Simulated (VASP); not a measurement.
# CdP2C (P1) in VASP: single point with PBEsol

Aim: the single point of CdP2C with PBEsol.

Program: VASP 6.6.1. These are calculated values, not measurements. Logs are shortened: lines on timing, memory, paths and dates and some standing lists are left out, and cuts for length are marked.

## 1. The cell of the first run

The typed cell holds 16 atoms: a = 6.610 Å, b = 6.610 Å, c = 5.972 Å, α = 90.00°, β = 90.00°, γ = 90.00°.

## 2. Single point, PBEsol

The input, INCAR:

```
SYSTEM = CdP2C
  ALGO = Normal
  EDIFF = 1E-6
  ENCUT = 520
  GGA = PS
  ISIF = 2
  ISMEAR = -1
  LASPH = .TRUE.
  LCHARG = .FALSE.
  LREAL = Auto
  LWAVE = .FALSE.
  NBANDS = 66
  NELM = 60
  PREC = Accurate
  SIGMA = 0.052
```

The input, KPOINTS:

```
k-points
0
G
  2 2 2
  0 0 0
```

The input, POSCAR:

```
CdP2C
1.0
    6.6096883275      0.0000000000      0.0000000000
    0.0000000000      6.6096883275      0.0000000000
    0.0000000000      0.0000000000      5.9718372581
Cd P C
4 8 4
Direct
   -0.0045888699     -0.0049612022     -0.0089764670
    0.0065568901      0.5007919944     -0.0077371499
    0.5014903632     -0.0016247362      0.0064995073
    0.5056130992      0.5001430985     -0.0097457445
   -0.0025877166      0.2449036807      0.3402708266
    0.2640585930     -0.0026297760      0.6889566514
    0.0050025052      0.7637553769      0.3279597074
    0.2330429097      0.4869026860      0.6825695048
    0.4960301965      0.2457205120      0.3403538831
    0.7391489217      0.0145677066      0.6773657461
    0.5038869966      0.7452572279      0.3274330688
    0.7394628548      0.5181817705      0.6750604254
    0.2538776288      0.2557574452      0.5019155530
    0.2530128377      0.7376365962      0.4931911023
    0.7452696339      0.2514911321      0.5291234278
    0.7195546544      0.7650424270      0.5079312896
```

Potentials or basis: VASP PAW PBE potentials, release 64 (Cd, P, C).

Launch:

```
$ cat potpaw_PBE.64/Cd/POTCAR potpaw_PBE.64/P/POTCAR potpaw_PBE.64/C/POTCAR > POTCAR
$ mpirun -np 1 vasp_std > vasp.out
```

OUTCAR:

```text
SYSTEM = CdP2C
   EDIFF = 1E-6
   ENCUT = 520
   GGA = PS
   ISIF = 2
   ISMEAR = -1
   LASPH = .TRUE.
   LREAL = Auto
   NELM = 60
   PREC = Accurate

 ion  position               nearest neighbor table
   1  0.995  0.995  0.991-   7 2.53  10 2.53   6 2.53   5 2.66   3 3.27   2 3.27   2 3.34   3 3.35

   2  0.007  0.501  0.992-   8 2.38  12 2.59   7 2.65   5 2.68   1 3.27   4 3.30   4 3.31   1 3.34

   3  0.501  0.998  0.006-   6 2.46  10 2.52  11 2.54   9 2.58   1 3.27   4 3.29   4 3.32   1 3.35

   4  0.506  0.500  0.990-  12 2.44   8 2.57  11 2.58   9 2.68   3 3.29   2 3.30   2 3.31   3 3.32

   5  0.997  0.245  0.340-  13 1.95  15 2.01   1 2.66   2 2.68
   6  0.264  0.997  0.689-  13 2.04  14 2.08   3 2.46   1 2.53
   7  0.005  0.764  0.328-  14 1.92  16 2.17   1 2.53   2 2.65
   8  0.233  0.487  0.683-  13 1.88  14 2.01   2 2.38   4 2.57
   9  0.496  0.246  0.340-  13 1.87  15 2.00   3 2.58   4 2.68
  10  0.739  0.015  0.677-  15 1.80  16 1.94   3 2.52   1 2.53
  11  0.504  0.745  0.327-  16 1.79  14 1.93   3 2.54   4 2.58
  12  0.739  0.518  0.675-  16 1.92  15 1.97   4 2.44   2 2.59
  13  0.254  0.256  0.502-   9 1.87   8 1.88   5 1.95   6 2.04
  14  0.253  0.738  0.493-   7 1.92  11 1.93   8 2.01   6 2.08
  15  0.745  0.251  0.529-  10 1.80  12 1.97   9 2.00   5 2.01
  16  0.720  0.765  0.508-  11 1.79  12 1.92  10 1.94   7 2.17

  LATTYP: Found a simple tetragonal cell.
 ALAT       =     6.6096883275
 C/A-ratio  =     0.9034975573

  Lattice vectors:

 A1 = (   6.6096883275,   0.0000000000,   0.0000000000)
 A2 = (   0.0000000000,   6.6096883275,   0.0000000000)
 A3 = (   0.0000000000,   0.0000000000,   5.9718372581)

Analysis of symmetry for initial positions (statically):
=====================================================================
 Subroutine PRICEL returns:
 Original cell was already a primitive cell.

 Routine SETGRP: Setting up the symmetry group for a
 simple tetragonal supercell.

 Subroutine GETGRP returns: Found  1 space group operations
 (whereof  1 operations were pure point group operations)
 out of a pool of 16 trial point group operations.

The static configuration has the point symmetry C_1 .

Analysis of symmetry for dynamics (positions and initial velocities):
=====================================================================
 Subroutine PRICEL returns:
 Original cell was already a primitive cell.

 Routine SETGRP: Setting up the symmetry group for a
 simple tetragonal supercell.

 Subroutine GETGRP returns: Found  1 space group operations
 (whereof  1 operations were pure point group operations)
 out of a pool of 16 trial point group operations.

The dynamic configuration has the point symmetry C_1 .

 Subroutine INISYM returns: Found  1 space group operations
 (whereof  1 operations are pure point group operations),
 and found     1 'primitive' translations

----------------------------------------------------------------------------------------

                                     Primitive cell

  volume of cell :     260.8975

  direct lattice vectors                    reciprocal lattice vectors
     6.609688327  0.000000000  0.000000000     0.151293064  0.000000000  0.000000000
     0.000000000  6.609688327  0.000000000     0.000000000  0.151293064  0.000000000
     0.000000000  0.000000000  5.971837258     0.000000000  0.000000000  0.167452654

  length of vectors
     6.609688327  6.609688327  5.971837258     0.151293064  0.151293064  0.167452654

  position of ions in fractional coordinates (direct lattice)
     0.995411130  0.995038798  0.991023533
     0.006556890  0.500791994  0.992262850
     0.501490363  0.998375264  0.006499507
     0.505613099  0.500143098  0.990254255
     0.997412283  0.244903681  0.340270827
     0.264058593  0.997370224  0.688956651
[... 8 lines left out ...]
     0.745269634  0.251491132  0.529123428
     0.719554654  0.765042427  0.507931290

  ion indices of the primitive-cell ions
   primitive index   ion index
                 1           1
                 2           2
                 3           3
                 4           4
                 5           5
                 6           6
[... 8 lines left out ...]
                15          15
                16          16

----------------------------------------------------------------------------------------

 KPOINTS: k-points

Automatic generation of k-mesh.
 Grid dimensions read from file:
 generate k-points for:    2    2    2

 Generating k-lattice:

  Cartesian coordinates                     Fractional coordinates (reciprocal lattice)
     0.075646532  0.000000000  0.000000000     0.500000000  0.000000000  0.000000000
     0.000000000  0.075646532  0.000000000     0.000000000  0.500000000  0.000000000
     0.000000000  0.000000000  0.083726327     0.000000000  0.000000000  0.500000000

  Length of vectors
     0.075646532  0.075646532  0.083726327

  Shift w.r.t. Gamma in fractional coordinates (k-lattice)
     0.000000000  0.000000000  0.000000000

 Subroutine IBZKPT returns following result:
 ===========================================

 Found      8 irreducible k-points:

 Following reciprocal coordinates:
            Coordinates               Weight
  0.000000  0.000000  0.000000      1.000000
  0.500000  0.000000  0.000000      1.000000
  0.000000  0.500000  0.000000      1.000000
  0.500000  0.500000  0.000000      1.000000
  0.000000  0.000000  0.500000      1.000000
  0.500000  0.000000  0.500000      1.000000
  0.000000  0.500000  0.500000      1.000000
  0.500000  0.500000  0.500000      1.000000
   k-points           NKPTS =      8   k-points in BZ     NKDIM =      8   number of bands    NBANDS=     66
   number of dos      NEDOS =    301   number of ions     NIONS =     16
   total plane-waves  NPLWV = 120000
   dimension x,y,z NGX =    50 NGY =   50 NGZ =   48
   dimension x,y,z NGXF=   100 NGYF=  100 NGZF=   96
   ions per type =               4   8   4
   NGX,Y,Z   is equivalent  to a cutoff of  12.58, 12.58, 13.36 a.u.
   NGXF,Y,Z  is equivalent  to a cutoff of  25.15, 25.15, 26.72 a.u.
 SYSTEM =  CdP2C
   PREC   = accura    normal or accurate (medium, high low for compatibility)
   ISTART =      0    job   : 0-new  1-cont  2-samecut
   ICHARG =      2    charge: 1-file 2-atom 10-const
   ISPIN  =      1    spin polarized calculation?
   LNONCOLLINEAR =      F non collinear calculations
   LSORBIT =      F    spin-orbit coupling
   LASPH  =      T    aspherical Exc in radial PAW
   ENCUT  =  520.0 eV  38.22 Ry    6.18 a.u.  12.29 12.29 11.10*2*pi/ulx,y,z
   NELM   =     60;   NELMIN=  2; NELMDL= -5     # of ELM steps
   EDIFF  = 0.1E-05   stopping-criterion for ELM
   LREAL  =      T    real-space projection
   EDIFFG = 0.1E-04   stopping-criterion for IOM
   NSW    =      0    number of steps for IOM
[... 5 lines left out ...]
   TEBEG  =    0.0;   TEEND  =   0.0 temperature during run
   PSTRESS=    0.0 pullay stress
   NELECT =     104.0000    total number of electrons
   NUPDOWN=      -1.0000    fix difference up-down
   EMIN   =  10.00;   EMAX   =-10.00  energy-range for DOS
   EFERMI =   0.00;   METHOD = LEGACY
   ISMEAR =    -1;   SIGMA  =   0.05  broadening in eV -4-tet -1-fermi 0-gaus
   EFERMI_NEDOS =   21; number of points for ismear=-14 and -15
   IALGO  =     38    algorithm
   IMIX   =      4    mixing-type and parameters
     AMIX     =   0.40;   BMIX     =  1.00
     AMIX_MAG =   1.60;   BMIX_MAG =  1.00
  volume/ion in A,a.u.               =      16.31       110.04
  Fermi-wavevector in a.u.,A,eV,Ry     =   1.204840  2.276817 19.750747  1.451639
  Thomas-Fermi vector in A             =   2.340553
   LORBIT       =      0    0 simple, 1 ext, 2 COOP (PROOUT), +10 PAW based schemes
   GGA     = PS    functional components
   LHFCALC =     F    Hartree Fock is set to
   AEXX    =    0.0000 exact exchange contribution
   IVDW    =     0    specifies the selected vdW correction
   LEPSILON=     F    determine dielectric tensor
   LRPA    =     F    only Hartree local field effects (RPA)
 non-spin polarized calculation
  energy-cutoff  :      520.00
  volume of cell :      260.90
 maximum number of plane-waves:      7071
 NGX is ok and might be reduce to    50
   NGX = 25   NGY = 25   NGZ = 23

 number of electron     104.0000003 magnetization

 Free energy of the ion-electron system (eV)
  ---------------------------------------------------
  ext. energy  EPLUGINS =         0.00000000
  ---------------------------------------------------
  free energy    TOTEN  =       -79.42671680 eV

  energy without entropy =      -79.36135990  energy(sigma->0) =      -79.39403835

 E-fermi :   6.2227     XC(G=0): -10.7313

 val. band max:        6.2179081639   @ k =   0.0000   0.0000   0.5000
 cond. band min:       6.2232601029   @ k =   0.5000   0.0000   0.5000
 fundamental gap:      0.0053519389
 Fermi energy:         6.2227450846

 k-point     1 :       0.0000    0.0000    0.0000
  band No.  band energies     occupation
      1     -10.5810      2.00000
      2      -9.0790      2.00000
      3      -8.8408      2.00000
      4      -7.1386      2.00000
      5      -6.6327      2.00000
      6      -6.3060      2.00000
[... 56 lines left out ...]
     63       8.5067      0.00000
     64       8.9177      0.00000

 k-point     2 :       0.5000    0.0000    0.0000
  band No.  band energies     occupation
      1     -10.1469      2.00000
      2      -9.8122      2.00000
      3      -8.5236      2.00000
      4      -7.9904      2.00000
      5      -6.3265      2.00000
      6      -6.2082      2.00000
[... 56 lines left out ...]
     63       9.2775      0.00000
     64       9.4373      0.00000

 k-point     3 :       0.0000    0.5000    0.0000
  band No.  band energies     occupation
      1     -10.0743      2.00000
      2      -9.8919      2.00000
      3      -8.4941      2.00000
      4      -8.1079      2.00000
      5      -6.1960      2.00000
      6      -6.0611      2.00000
[... 56 lines left out ...]
     63       9.3826      0.00000
     64       9.4765      0.00000

 k-point     4 :       0.5000    0.5000    0.0000
  band No.  band energies     occupation
      1      -9.6249      2.00000
      2      -9.5720      2.00000
      3      -9.3126      2.00000
      4      -8.8623      2.00000
      5      -5.9143      2.00000
      6      -5.7542      2.00000
[... 56 lines left out ...]
     63       9.3526      0.00000
     64       9.6586      0.00000

 k-point     5 :       0.0000    0.0000    0.5000
  band No.  band energies     occupation
      1     -10.4981      2.00000
      2      -9.0888      2.00000
      3      -8.8564      2.00000
      4      -7.1038      2.00000
      5      -6.5752      2.00000
      6      -6.4322      2.00000
[... 56 lines left out ...]
     63       9.3665      0.00000
     64       9.5898      0.00000

 k-point     6 :       0.5000    0.0000    0.5000
  band No.  band energies     occupation
      1     -10.0841      2.00000
      2      -9.7559      2.00000
      3      -8.5358      2.00000
      4      -7.9974      2.00000
      5      -6.3215      2.00000
      6      -6.2539      2.00000
[... 56 lines left out ...]
     63       8.9890      0.00000
     64       9.2101      0.00000

 k-point     7 :       0.0000    0.5000    0.5000
  band No.  band energies     occupation
      1     -10.0174      2.00000
      2      -9.8270      2.00000
      3      -8.5030      2.00000
      4      -8.1165      2.00000
      5      -6.3618      2.00000
      6      -6.1256      2.00000
[... 56 lines left out ...]
     63       8.8016      0.00000
     64       9.1720      0.00000

 k-point     8 :       0.5000    0.5000    0.5000
  band No.  band energies     occupation
      1      -9.5770      2.00000
      2      -9.5307      2.00000
      3      -9.2723      2.00000
      4      -8.8089      2.00000
      5      -6.1102      2.00000
      6      -5.9383      2.00000
[... 56 lines left out ...]
     63       9.1718      0.00000
     64       9.3355      0.00000
 [bands above 64 left out]

------------------------ aborting loop because EDIFF is reached ----------------------------------------

  FORCE on cell =-STRESS in cart. coord.  units (eV):
  Direction    XX          YY          ZZ          XY          YZ          ZX
  --------------------------------------------------------------------------------------
  -------------------------------------------------------------------------------------
  Total        2.0703657     -5.2331832     -2.6454985      0.4062131      0.0687111     -3.0203159
  in kB       12.7141616    -32.1370931    -16.2460646      2.4945634      0.4219563    -18.5478268
  external PRESSURE =     -11.8896654 kB  Pullay stress =       0.0000000 kB

 VOLUME and BASIS-vectors are now :
 -----------------------------------------------------------------------------
  energy-cutoff  :      520.00
  volume of cell :      260.90
      direct lattice vectors                 reciprocal lattice vectors
     6.609688327  0.000000000  0.000000000     0.151293064  0.000000000  0.000000000
     0.000000000  6.609688327  0.000000000     0.000000000  0.151293064  0.000000000
     0.000000000  0.000000000  5.971837258     0.000000000  0.000000000  0.167452654

 POSITION                                       TOTAL-FORCE (eV/Angst)
 -----------------------------------------------------------------------------------
      6.57936      6.57690      5.91823         0.054857      0.193620      0.070327
      0.04334      3.31008      5.92563        -0.753948      0.015714      1.392193
      3.31469      6.59895      0.03881         0.107124      0.127287      0.741026
      3.34195      3.30579      5.91364        -0.284195     -0.227040      0.833257
      6.59258      1.61874      2.03204        -0.063299      0.133296      0.102652
      1.74534      6.59231      4.11434        -0.526864     -0.420646     -1.512759
[... 8 lines left out ...]
      4.92600      1.66228      3.15984        -0.385836      0.771198     -1.538490
      4.75603      5.05669      3.03328         0.746134     -0.381990      0.612377
 -----------------------------------------------------------------------------------
    total drift:                                0.004810     -0.003629     -0.001706

  FREE ENERGIE OF THE ION-ELECTRON SYSTEM (eV)
  ---------------------------------------------------
  free  energy   TOTEN  =       -79.4267167963 eV

  energy  without entropy=      -79.3613599015  energy(sigma->0) =      -79.39403835
```

Wall time 1.8 min (1 thread of Intel Xeon 6975P-C (Granite Rapids), shared host); peak memory 0.37 GiB.

Results:

```yaml
Free_energy: -79.4267 eV
Pressure: -1.2 GPa
Largest_force: 1.938 eV/Å
Band_gap_on_the_k_mesh: zero (band 52 reaches 6.31 eV, above the bottom of band 53 at 6.20 eV)
```

Forces in eV/Å, atoms in the order of the input:
```
Cd   0.055  0.194  0.070
Cd  -0.754  0.016  1.392
Cd   0.107  0.127  0.741
Cd  -0.284 -0.227  0.833
P   -0.063  0.133  0.103
P   -0.527 -0.421 -1.513
P    0.403 -0.498  0.546
P    0.993  0.427 -1.608
P    0.589  0.360 -0.007
P   -0.037 -0.682  0.017
P   -0.658 -0.265 -0.047
P    0.159  0.429 -0.729
C   -0.275 -0.467  0.487
C   -0.067  0.485  0.642
C   -0.386  0.771 -1.538
C    0.746 -0.382  0.612
```

Levels at points of the mesh, in eV from the Fermi level:
```
           k point  band 50  band 51  band 52  band 53  band 54  band 55
(0.00, 0.00, 0.00)    -0.58    -0.08     0.08     0.14     0.15     0.59
(0.50, 0.00, 0.00)    -1.71    -0.82    -0.48     0.09     0.48     0.55
(0.00, 0.50, 0.00)    -1.70    -0.72    -0.60     0.34     0.38     0.53
(0.50, 0.50, 0.00)    -1.28    -1.19    -1.09     0.24     0.33     0.54
(0.00, 0.00, 0.50)    -0.94    -0.80    -0.64    -0.02     0.00     0.21
(0.50, 0.00, 0.50)    -1.66    -0.43     0.00     0.10     0.28     0.34
(0.00, 0.50, 0.50)    -1.73    -0.34    -0.12     0.17     0.22     0.55
(0.50, 0.50, 0.50)    -1.10    -0.97    -0.87     0.61     0.64     0.71
```

Caveat: the k points lie up to 0.53 Å⁻¹ apart; the PAW data sets were made with another functional, which shifts forces and pressure a little.
